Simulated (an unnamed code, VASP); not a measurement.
**Two plane-wave programs on GeB4P**

```
Ge B P
1.0
     2.81811    0.00000    0.00000
     0.00000    2.81811    0.00000
     0.00000    0.00000    7.43233
Ge B P
1 4 1
Cartesian
  0.0000 0.0000 0.0000
  1.4091 0.0000 5.2647
  0.0000 1.4091 2.1677
  1.4091 0.0000 2.1677
  0.0000 1.4091 5.2647
  1.4091 1.4091 3.7162
```

Change from the starting cell: species swapped into the Mg4SiGe type (P4/mmm, No. 123).

Alike in both runs: functional PBE; k mesh 14 × 14 × 6; occupations gaussian, width 0.1 eV; no spin polarisation.

The unnamed code relaxed the structure, and its values are those at the end. VASP's run is a single point on that final structure, the one shown.

|  | VASP | unnamed code |
| --- | --- | --- |
| version | VASP 6.6.1 | unnamed code |
| potentials or method | VASP PAW PBE potentials, release 64 (Ge_d, B, P) | scalar-relativistic, plane waves, PAW |
| plane-wave cutoff (eV) | 520 | 420 |
| valence electrons in the cell | 31 | 31 |

|  | VASP | unnamed code | unnamed code less VASP |
| --- | --- | --- | --- |
| gap on the k mesh at the Fermi level (eV) | none | none | - |
| pressure (GPa) | -0.2 | 0.0 | +0.17 |
| rms of the force components (eV/Å) | 0.006 | 0.000 | -0.0061 |

A gap of «none» marks a metal or a gap that the smearing closes.

Cost of the runs:

|  | unnamed code | VASP |
| --- | --- | --- |
| wall time | 100 s | not given |
| run on | 1 thread | 1 core |
| processor | Arm Neoverse V1 | Intel Xeon Platinum 8559C (Emerald Rapids) |
| launch command | `dft run input.yaml --threads 1 --pin off --max-ram 2560MiB --backend cpu --events-out ev --progress --plain --runs-dir out` | `mpirun -np 1 vasp_std > vasp.out` |

Each run was timed once on a host shared with other jobs, which can slow it. The unnamed code's time covers its whole relaxation, of 7 steps. The unnamed code was a development build. These times show the scale of the cost.
